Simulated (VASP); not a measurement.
**CdSe (zincblende type): single point with LDA**

CdSe (zincblende type):

```
Cd Se
1.0
     0.00000    2.74174    2.74174
     2.74174    0.00000    2.74174
     2.74174    2.74174    0.00000
Cd Se
1 1
Cartesian
  0.0000 0.0000 0.0000
  1.3709 1.3709 1.3709
```

```
Program                : VASP 6.6.1
Task                   : single point
Functional             : LDA
Potentials or basis    : VASP PAW LDA potentials, release 64 (Cd, Se)
Cutoff                 : 500 eV
k mesh                 : 12 × 12 × 12
Occupations            : fermi-dirac, width 0.05 eV
Spin                   : no spin polarisation
Dipole correction      : no
Further INCAR settings : ALGO = Normal; EDIFF = 1e-06; NBANDS = 16
```

| Property | Result |
| --- | --- |
| Pressure | 31.7 GPa |
| Band gap on the k mesh | 0.96 eV |

Levels at points of the mesh, in eV from the valence-band top:
```
           k point  band 5  band 6  band 7  band 8  band 9  band 10  band 11  band 12  band 13  band 14
(0.00, 0.00, 0.00)   -8.85   -8.85    0.00    0.00    0.00     0.96     5.59     5.59     5.59    10.67
(0.50, 0.00, 0.00)   -8.79   -8.25   -6.76   -1.35   -1.35     2.45     6.20     6.20     7.70    10.98
(0.50, 0.50, 0.00)   -8.71   -8.15   -5.82   -3.25   -3.25     2.21     3.53    10.68    11.92    11.92
```

It took 22 s on 1 thread of Intel Xeon 8481C, with other jobs on the host, peak memory 0.17 GiB.

Caveat: the cell stands under pressure.
